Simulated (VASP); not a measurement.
# Al2Cu (P1) in VASP: single point with PBE

Aim: the single point of Al2Cu with PBE.

Everything below comes from runs of VASP 6.6.1. Logs are shortened: lines on timing, memory, paths and dates and some standing lists are left out, and cuts for length are marked.

**1. The cell of the first run**

The typed cell holds 6 atoms: a = 4.927 Å, b = 4.927 Å, c = 4.927 Å, α = 104.21°, β = 104.21°, γ = 120.59°.

**2. Single point, PBE (atoms moved at random)**

INCAR

```
PREC = Accurate
ENCUT = 600
EDIFF = 1E-6
ISMEAR = 0
SIGMA = 0.15
LREAL = False
LASPH = True
NELM = 120
ALGO = Normal
ISIF = 2
LWAVE = False
LCHARG = False
GGA = PE
NBANDS = 26
GGA_COMPAT = False
```

KPOINTS

```
Automatic mesh
0
Gamma
  10 10 10
```

POSCAR

```
Al2Cu
1.0
   -3.0261888770      3.0261888770      2.4416174512
    3.0261888770     -3.0261888770      2.4416174512
    3.0261888770      3.0261888770     -2.4416174512
Al Cu
4 2
Direct
    0.1337587107      0.7039733647      0.7810457387
    0.6966386160      0.8565034558      0.4661775064
    0.7919117343      0.3085352850      0.1820724104
    0.3442337824      0.1389714349      0.4923041010
    0.8647234188      0.8721684369      0.1069357603
    0.1687337377      0.1198480228     -0.0285355169
```

Potentials or basis: VASP PAW PBE potentials, release 64 (Al, Cu).

The run is started by

```sh
$ cat potpaw_PBE.64/Al/POTCAR potpaw_PBE.64/Cu/POTCAR > POTCAR
$ mpirun -np 1 vasp_std > vasp.out
```

OUTCAR:

```text
PREC = Accurate
   ENCUT = 600
   EDIFF = 1E-6
   ISMEAR = 0
   LREAL = False
   LASPH = True
   NELM = 120
   ISIF = 2
   GGA = PE

 ion  position               nearest neighbor table
   1  0.134  0.704  0.781-   6 1.93   5 2.56   3 2.60   3 2.72   4 2.77   2 2.86   4 3.04   4 3.20
                             2 3.24   3 3.27   2 3.35
   2  0.697  0.857  0.466-   5 2.13   6 2.41   4 2.71   4 2.73   3 2.82   1 2.86   6 2.97   5 3.03
                             3 3.04   4 3.10   1 3.24   1 3.35
   3  0.792  0.309  0.182-   5 2.31   6 2.53   1 2.60   1 2.72   5 2.74   6 2.76   2 2.82   4 2.88
                             2 3.04   4 3.17   4 3.19   1 3.27
   4  0.344  0.139  0.492-   5 2.08   6 2.46   2 2.71   6 2.71   2 2.73   1 2.77   3 2.88   1 3.04
                             2 3.10   3 3.17   3 3.19   1 3.20
   5  0.865  0.872  0.107-   6 1.79   4 2.08   2 2.13   3 2.31   1 2.56   3 2.74   2 3.03
   6  0.169  0.120  0.971-   5 1.79   1 1.93   2 2.41   4 2.46   3 2.53   4 2.71   3 2.76   2 2.97

  LATTYP: Found a body centered tetragonal cell.
 ALAT       =     6.0523777540
 C/A-ratio  =     0.8068291671

  Lattice vectors:

 A1 = (  -3.0261888770,   3.0261888770,   2.4416174512)
 A2 = (   3.0261888770,  -3.0261888770,   2.4416174512)
 A3 = (   3.0261888770,   3.0261888770,  -2.4416174512)

Analysis of symmetry for initial positions (statically):
=====================================================================
 Subroutine PRICEL returns:
 Original cell was already a primitive cell.

 Routine SETGRP: Setting up the symmetry group for a
 body centered tetragonal supercell.

 Subroutine GETGRP returns: Found  1 space group operations
 (whereof  1 operations were pure point group operations)
 out of a pool of 16 trial point group operations.

The static configuration has the point symmetry C_1 .

Analysis of symmetry for dynamics (positions and initial velocities):
=====================================================================
 Subroutine PRICEL returns:
 Original cell was already a primitive cell.

 Routine SETGRP: Setting up the symmetry group for a
 body centered tetragonal supercell.

 Subroutine GETGRP returns: Found  1 space group operations
 (whereof  1 operations were pure point group operations)
 out of a pool of 16 trial point group operations.

The dynamic configuration has the point symmetry C_1 .

 Subroutine INISYM returns: Found  1 space group operations
 (whereof  1 operations are pure point group operations),
 and found     1 'primitive' translations

----------------------------------------------------------------------------------------

                                     Primitive cell

  volume of cell :      89.4396

  direct lattice vectors                    reciprocal lattice vectors
    -3.026188877  3.026188877  2.441617451     0.000000000  0.165224320  0.204782285
     3.026188877 -3.026188877  2.441617451     0.165224320  0.000000000  0.204782285
     3.026188877  3.026188877 -2.441617451     0.165224320  0.165224320  0.000000000

  length of vectors
     4.927183173  4.927183173  4.927183173     0.263125180  0.263125180  0.233662474

  position of ions in fractional coordinates (direct lattice)
     0.133758711  0.703973365  0.781045739
     0.696638616  0.856503456  0.466177506
     0.791911734  0.308535285  0.182072410
     0.344233782  0.138971435  0.492304101
     0.864723419  0.872168437  0.106935760
     0.168733738  0.119848023  0.971464483

  ion indices of the primitive-cell ions
   primitive index   ion index
                 1           1
                 2           2
                 3           3
                 4           4
                 5           5
                 6           6

----------------------------------------------------------------------------------------

 KPOINTS: Automatic mesh

Automatic generation of k-mesh.
 Grid dimensions read from file:
 generate k-points for:   10   10   10

 Generating k-lattice:

  Cartesian coordinates                     Fractional coordinates (reciprocal lattice)
     0.000000000  0.016522432  0.020478228     0.100000000  0.000000000  0.000000000
     0.016522432  0.000000000  0.020478228     0.000000000  0.100000000  0.000000000
     0.016522432  0.016522432  0.000000000     0.000000000  0.000000000  0.100000000

  Length of vectors
     0.026312518  0.026312518  0.023366247

  Shift w.r.t. Gamma in fractional coordinates (k-lattice)
     0.000000000  0.000000000  0.000000000

 Subroutine IBZKPT returns following result:
 ===========================================

 Found    504 irreducible k-points:

 Following reciprocal coordinates:
            Coordinates               Weight
  0.000000  0.000000  0.000000      1.000000
  0.100000 -0.000000  0.000000      2.000000
  0.100000 -0.000000 -0.100000      2.000000
 -0.000000  0.100000 -0.100000      2.000000
 -0.000000  0.100000  0.000000      2.000000
  0.200000 -0.000000  0.000000      2.000000
[... 16 lines left out ...]
  0.200000 -0.000000 -0.100000      2.000000
  0.100000  0.100000 -0.200000      2.000000
 [... further k-points ...]
   k-points           NKPTS =    504   k-points in BZ     NKDIM =    504   number of bands    NBANDS=     26
   number of dos      NEDOS =    301   number of ions     NIONS =      6
   total plane-waves  NPLWV =  64000
   dimension x,y,z NGX =    40 NGY =   40 NGZ =   40
   dimension x,y,z NGXF=    80 NGYF=   80 NGZF=   80
   ions per type =               4   2
   NGX,Y,Z   is equivalent  to a cutoff of  13.50, 13.50, 13.50 a.u.
   NGXF,Y,Z  is equivalent  to a cutoff of  26.99, 26.99, 26.99 a.u.
 SYSTEM =  unknown system
   PREC   = accura    normal or accurate (medium, high low for compatibility)
   ISTART =      0    job   : 0-new  1-cont  2-samecut
   ICHARG =      2    charge: 1-file 2-atom 10-const
   ISPIN  =      1    spin polarized calculation?
   LNONCOLLINEAR =      F non collinear calculations
   LSORBIT =      F    spin-orbit coupling
   LASPH  =      T    aspherical Exc in radial PAW
   ENCUT  =  600.0 eV  44.10 Ry    6.64 a.u.   9.84  9.84  9.84*2*pi/ulx,y,z
   NELM   =    120;   NELMIN=  2; NELMDL= -5     # of ELM steps
   EDIFF  = 0.1E-05   stopping-criterion for ELM
   LREAL  =      F    real-space projection
   EDIFFG = 0.1E-04   stopping-criterion for IOM
   NSW    =      0    number of steps for IOM
   IBRION =     -1    ionic relax: 0-MD 1-quasi-New 2-CG
   NFREE  =      0    steps in history (QN), initial steepest desc. (CG)
   ISIF   =      2    stress and relaxation
   ISYM   =      2    0-nonsym 1-usesym 2-fastsym
   POTIM  = 0.5000    time-step for ionic-motion
   TEBEG  =    0.0;   TEEND  =   0.0 temperature during run
   PSTRESS=    0.0 pullay stress
   NELECT =      34.0000    total number of electrons
   NUPDOWN=      -1.0000    fix difference up-down
   EMIN   =  10.00;   EMAX   =-10.00  energy-range for DOS
   EFERMI =   0.00;   METHOD = LEGACY
   ISMEAR =     0;   SIGMA  =   0.15  broadening in eV -4-tet -1-fermi 0-gaus
   EFERMI_NEDOS =   21; number of points for ismear=-14 and -15
   IALGO  =     38    algorithm
   IMIX   =      4    mixing-type and parameters
     AMIX     =   0.40;   BMIX     =  1.00
     AMIX_MAG =   1.60;   BMIX_MAG =  1.00
  volume/ion in A,a.u.               =      14.91       100.59
  Fermi-wavevector in a.u.,A,eV,Ry     =   1.185927  2.241077 19.135541  1.406423
  Thomas-Fermi vector in A             =   2.322110
   LORBIT       =      0    0 simple, 1 ext, 2 COOP (PROOUT), +10 PAW based schemes
   GGA     = PE    functional components
   LHFCALC =     F    Hartree Fock is set to
   AEXX    =    0.0000 exact exchange contribution
   IVDW    =     0    specifies the selected vdW correction
   LEPSILON=     F    determine dielectric tensor
   LRPA    =     F    only Hartree local field effects (RPA)
 non-spin polarized calculation
 Gauss-broadening in eV      SIGMA  =   0.15
  energy-cutoff  :      600.00
  volume of cell :       89.44
 maximum number of plane-waves:      3018
   NGX = 19   NGY = 19   NGZ = 19

 number of electron      34.0000004 magnetization

 Free energy of the ion-electron system (eV)
  ---------------------------------------------------
  ext. energy  EPLUGINS =         0.00000000
  ---------------------------------------------------
  free energy    TOTEN  =       -17.29568645 eV

  energy without entropy =      -17.27541304  energy(sigma->0) =      -17.28554974

 E-fermi :   7.9964     XC(G=0): -10.7337

 val. band max:        7.9863893517   @ k =  -0.0000  -0.1000  -0.4000
 cond. band min:       7.9971022706   @ k =  -0.2000   0.0000   0.5000
 fundamental gap:      0.0107129189
 Fermi energy:         7.9964194359

 k-point     1 :       0.0000    0.0000    0.0000
  band No.  band energies     occupation
      1      -2.9639      2.00000
      2       1.4389      2.00000
      3       1.5687      2.00000
      4       1.6021      2.00000
      5       1.9615      2.00000
      6       2.7155      2.00000
[... 18 lines left out ...]
     25      13.5381      0.00000
     26      14.1686      0.00000

 k-point     2 :       0.1000   -0.0000    0.0000
  band No.  band energies     occupation
      1      -2.8649      2.00000
      2       1.4300      2.00000
      3       1.5710      2.00000
      4       1.5841      2.00000
      5       1.9624      2.00000
      6       2.6712      2.00000
[... 18 lines left out ...]
     25      13.6609      0.00000
     26      14.1467      0.00000

 k-point     3 :       0.1000   -0.0000   -0.1000
  band No.  band energies     occupation
      1      -2.8618      2.00000
      2       1.4233      2.00000
      3       1.5524      2.00000
      4       1.6192      2.00000
      5       1.9628      2.00000
      6       2.6568      2.00000
[... 18 lines left out ...]
     25      13.3496      0.00000
     26      14.2464      0.00000

 k-point     4 :      -0.0000    0.1000   -0.1000
  band No.  band energies     occupation
      1      -2.8637      2.00000
      2       1.4288      2.00000
      3       1.5462      2.00000
      4       1.6151      2.00000
      5       1.9426      2.00000
      6       2.6853      2.00000
[... 18 lines left out ...]
     25      13.6707      0.00000
     26      14.1376      0.00000

 k-point     5 :      -0.0000    0.1000    0.0000
  band No.  band energies     occupation
      1      -2.8672      2.00000
      2       1.4292      2.00000
      3       1.5651      2.00000
      4       1.5907      2.00000
      5       1.9682      2.00000
      6       2.6839      2.00000
[... 18 lines left out ...]
     25      13.3588      0.00000
     26      14.2514      0.00000

 k-point     6 :       0.2000   -0.0000    0.0000
  band No.  band energies     occupation
      1      -2.5703      2.00000
      2       1.3830      2.00000
      3       1.5355      2.00000
      4       1.5713      2.00000
      5       1.9430      2.00000
      6       2.5118      2.00000
[... 427 lines left out ...]
 k-point    21 :      -0.0000    0.5000    0.0000
  band No.  band energies     occupation
      1      -1.1538      2.00000
      2       0.1386      2.00000
      3       1.5067      2.00000
      4       1.5489      2.00000
      5       1.7333      2.00000
      6       2.1472      2.00000
[... 18 lines left out ...]
     25      15.0203      0.00000
     26      15.3212      0.00000

 k-point    22 :       0.1000    0.1000    0.0000
  band No.  band energies     occupation
      1      -2.6519      2.00000
      2       1.4009      2.00000
      3       1.5468      2.00000
      4       1.5788      2.00000
      5       1.9824      2.00000
      6       2.5614      2.00000
[... 18 lines left out ...]
     25      13.0678      0.00000
     26      15.1509      0.00000

 k-point    23 :       0.2000   -0.0000   -0.1000
  band No.  band energies     occupation
      1      -2.6430      2.00000
      2       1.3920      2.00000
      3       1.5398      2.00000
      4       1.6082      2.00000
      5       2.0139      2.00000
      6       2.5333      2.00000
[... 18 lines left out ...]
     25      12.8061      0.00000
     26      15.2896      0.00000

 k-point    24 :       0.1000    0.1000   -0.2000
  band No.  band energies     occupation
      1      -2.6381      2.00000
      2       1.4028      2.00000
      3       1.4929      2.00000
      4       1.6417      2.00000
      5       1.9513      2.00000
      6       2.5801      2.00000
[... 18 lines left out ...]
     25      12.8245      0.00000
     26      15.2745      0.00000

 [... further k-points ...]

------------------------ aborting loop because EDIFF is reached ----------------------------------------

  FORCE on cell =-STRESS in cart. coord.  units (eV):
  Direction    XX          YY          ZZ          XY          YZ          ZX
  --------------------------------------------------------------------------------------
  -------------------------------------------------------------------------------------
  Total       17.3698296     10.2040965     23.9939566      0.7240471     -2.2401446     -5.6876826
  in kB      311.1547726    182.7912767    429.8161982     12.9702313    -40.1288737   -101.8864101
  external PRESSURE =     307.9207492 kB  Pullay stress =       0.0000000 kB

 VOLUME and BASIS-vectors are now :
 -----------------------------------------------------------------------------
  energy-cutoff  :      600.00
  volume of cell :       89.44
      direct lattice vectors                 reciprocal lattice vectors
    -3.026188877  3.026188877  2.441617451     0.000000000  0.165224320  0.204782285
     3.026188877 -3.026188877  2.441617451     0.165224320  0.000000000  0.204782285
     3.026188877  3.026188877 -2.441617451     0.165224320  0.165224320  0.000000000

 POSITION                                       TOTAL-FORCE (eV/Angst)
 -----------------------------------------------------------------------------------
      4.08917      0.63801      0.13841        -5.660946      2.648272     -2.449271
      1.89452      0.92696      2.65395         2.082640      0.255527     -2.387956
     -0.91180      2.01377      2.24232         0.334689     -0.697868      1.043192
      0.86864      2.11097     -0.02222         1.245296      3.346000      1.540440
      0.34614      0.30108      3.97973         0.314968     -1.954694    -12.617177
      2.79190      3.08777     -1.66734         1.683354     -3.597237     14.870772
 -----------------------------------------------------------------------------------
    total drift:                               -0.000272     -0.000129     -0.001233

  FREE ENERGIE OF THE ION-ELECTRON SYSTEM (eV)
  ---------------------------------------------------
  free  energy   TOTEN  =       -17.2956864454 eV

  energy  without entropy=      -17.2754130419  energy(sigma->0) =      -17.28554974
```

It took 17 min on 1 thread of Intel Xeon 6975P-C (Granite Rapids), shared host; peak memory 1.2 GiB.

What came out:

```
Free energy            : -17.2957 eV
Pressure               : 30.8 GPa
Largest force          : 15.392 eV/Å
Band gap on the k mesh : zero (bands 17 and 18 overlap by 3.45 eV)
```

Forces on the atoms (eV/Å):
```
Al   -5.661   2.648  -2.449
Al    2.083   0.256  -2.388
Al    0.335  -0.698   1.043
Al    1.245   3.346   1.540
Cu    0.315  -1.955 -12.617
Cu    1.683  -3.597  14.871
```

Levels at points of the mesh, in eV from the Fermi level:
```
           k point  band 15  band 16  band 17  band 18  band 19  band 20
(0.00, 0.00, 0.00)    -1.50    -1.16    -0.53    -0.38    -0.20     0.20
(0.50, 0.00, 0.00)    -2.91    -2.28    -0.09     0.59     3.49     3.62
(0.50, 0.00, 0.50)    -2.96    -2.02    -0.42     1.01     3.19     3.69
(0.00, 0.50, 0.50)    -3.05    -2.28    -0.49     0.85     3.19     3.81
(0.00, 0.50, 0.00)    -3.07    -2.19    -0.13     0.32     3.34     3.57
(0.50, 0.50, 0.00)    -1.86    -1.67    -0.87    -0.35     0.72     1.12
(0.00, 0.00, 0.50)    -1.72    -1.52    -1.16    -0.51     0.58     1.17
(0.50, 0.50, 0.50)    -3.39    -2.54     2.35     2.95     3.14     3.41
```

Caveat: the cell differs from its parent crystal (atoms moved at random); atoms lie so close that the PAW spheres overlap strongly, which falsifies energies and pressures; the stress differs along the axes, from 18 to 43 GPa; forces of over 1 eV/Å act on the atoms, so gaps and moduli don't describe the material at rest.
